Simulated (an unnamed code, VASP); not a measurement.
**Te2Mo in VASP and in the unnamed code**

```xyz
3
Lattice="3.5185 0.0000 0.0000 -1.7593 3.0021 0.0000 0.0000 0.0000 17.5198" Properties=species:S:1:pos:R:3 pbc="T T T"
Te    0.0000    2.0014   15.7246
Te    0.0000    2.0014    1.7952
Mo    0.0000    0.0000    0.0000
```

Change from the starting cell: strain +0.0150 x Voigt [1, 0, 0, 0, 0, 0], atoms carried along.

Alike in both runs: task single point; functional LDA; k mesh 12 × 12 × 2; occupations gaussian, width 0.05 eV; no spin polarisation.

|  | VASP | unnamed code |
| --- | --- | --- |
| version | VASP 6.6.1 | unnamed code |
| potentials or method | VASP PAW LDA potentials, release 64 (Te, Mo_sv) | scalar-relativistic, plane waves, PAW |
| plane-wave cutoff (eV) | 520 | 420 |
| valence electrons in the cell | 26 | 46 |

|  | VASP | unnamed code | unnamed code less VASP |
| --- | --- | --- | --- |
| gap on the k mesh at the Fermi level (eV) | 1.18 | 1.18 | -0.001 |
| least direct gap on the mesh (eV) | 1.18 | 1.18 | -0.001 |
| rms of the force components (eV/Å) | 0.062 | 0.082 | +0.0206 |

LDA's correlation is that of Perdew and Zunger in VASP and of Perdew and Wang (1992) in the unnamed code. Atom by atom the forces differ by 0.027 eV/Å (rms over components). VASP's potentials hold 26 valence electrons a cell and the unnamed code's 46, so a difference there can come from the potentials and not from the codes.

Neither program's run includes spin-orbit coupling.

Run times:

|  | VASP | unnamed code |
| --- | --- | --- |
| wall time | not given | 76 s |
| run on | 1 core | 1 thread |
| processor | Intel Xeon 6975P-C (Granite Rapids) | AMD EPYC (Zen 3) |
| launch command | `mpirun -np 1 vasp_std > vasp.out` | `dft run input.yaml --threads 1 --pin off --max-ram 2560MiB --backend cpu --events-out ev --progress --plain --runs-dir out` |

Each run was timed once on a host shared with other jobs, which can slow it. A run may also have computed things that aren't shown. The unnamed code was a development build.
